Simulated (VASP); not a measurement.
Input of a VASP 6.6.1 run:

File INCAR:

```
  PREC = Accurate
  ENCUT = 520
  EDIFF = 1E-6
  ISMEAR = -1
  SIGMA = 0.02
  LREAL = False
  LASPH = True
  NELM = 100
  ALGO = Normal
  ISIF = 2
  LWAVE = False
  LCHARG = False
  GGA = PE
  NBANDS = 26
```

KPOINTS

```
regular mesh
0
Gamma
  6 6 4
```

File POSCAR:

```
CdTe
1.0
    4.8840758523      0.0000000000      0.0000000000
   -2.4420379261      4.2297337621      0.0000000000
    0.0000000000      0.0000000000      6.6222453900
Cd Te
2 2
Direct
    0.3333333333      0.6666666667      0.2500000000
    0.6666666667      0.3333333333      0.7500000000
    0.6666666667      0.3333333333      0.2500000000
    0.3333333333      0.6666666667      0.7500000000
```

Potentials or basis: VASP PAW PBE potentials, release 64 (Cd, Te).

Command:

```console
$ cat potpaw_PBE.64/Cd/POTCAR potpaw_PBE.64/Te/POTCAR > POTCAR
$ mpirun -np 1 vasp_std > vasp.out
```

(1) Predict the pressure.

(2) Estimate the band gap on the k mesh.

## Answers

(1) 1.1 GPa.

(2) 0.03 eV (least direct gap 0.49 eV).

Caveat: the smearing spreads over this small gap; semilocal functionals underestimate gaps, and a narrow one can read as zero; spin-orbit coupling is left out, which moves the levels of the heavy elements.

Time and hardware: the PBE single point behind this (4 atoms in its input) took 89 s (wall time) on one MPI rank of Intel Xeon 8259CL. The host was shared, so the time is rough.
